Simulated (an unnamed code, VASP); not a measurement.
## Ge4P: VASP beside the unnamed code

```
Ge P
1.0
    -3.02592    3.02592    3.02592
     3.02592   -3.02592    3.02592
     3.02592    3.02592   -3.02592
Ge P
4 1
Cartesian
  1.4056 1.4056 1.4056
  1.6203 1.6203 -1.6203
  1.6203 -1.6203 1.6203
  -1.6203 1.6203 1.6203
  0.0000 0.0000 0.0000
```

Alike in both runs: functional PBE; k mesh 4 × 4 × 4; occupations gaussian, width 0.1 eV; no spin polarisation.

The unnamed code relaxed the structure, and its values are those at the end. VASP's run is a single point on that final structure, the one shown.

|  | VASP | unnamed code |
| --- | --- | --- |
| version | VASP 6.6.1 | unnamed code |
| potentials or method | VASP PAW PBE potentials, release 64 (Ge_d, P) | scalar-relativistic, plane waves, PAW |
| plane-wave cutoff (eV) | 520 | 420 |
| valence electrons in the cell | 61 | 61 |

|  | VASP | unnamed code | unnamed code less VASP |
| --- | --- | --- | --- |
| gap on the k mesh at the Fermi level (eV) | none | none | - |
| pressure (GPa) | 0.0 | 0.0 | +0.05 |

A gap of «none» marks a metal or a gap that the smearing closes. With one functional, cell and mesh, what is left measures potentials, basis and numerics.

The k mesh is coarse, so the values compare programs but aren't converged.

Run times:

|  | VASP | unnamed code |
| --- | --- | --- |
| wall time | not given | 25 s |
| run on | 1 core | 1 thread |
| processor | Intel Xeon Platinum 8259CL (Skylake/Cascade Lake) | AMD EPYC (Zen 3) |
| launch command | `mpirun -np 1 vasp_std > vasp.out` | `dft run input.yaml --threads 1 --pin off --max-ram 2560MiB --backend cpu --events-out ev --progress --plain --runs-dir out` |

Each run was timed once on a host shared with other jobs, which can slow it. The unnamed code's time covers its whole relaxation, of 5 steps. The unnamed code was a development build. These times show the scale of the cost.
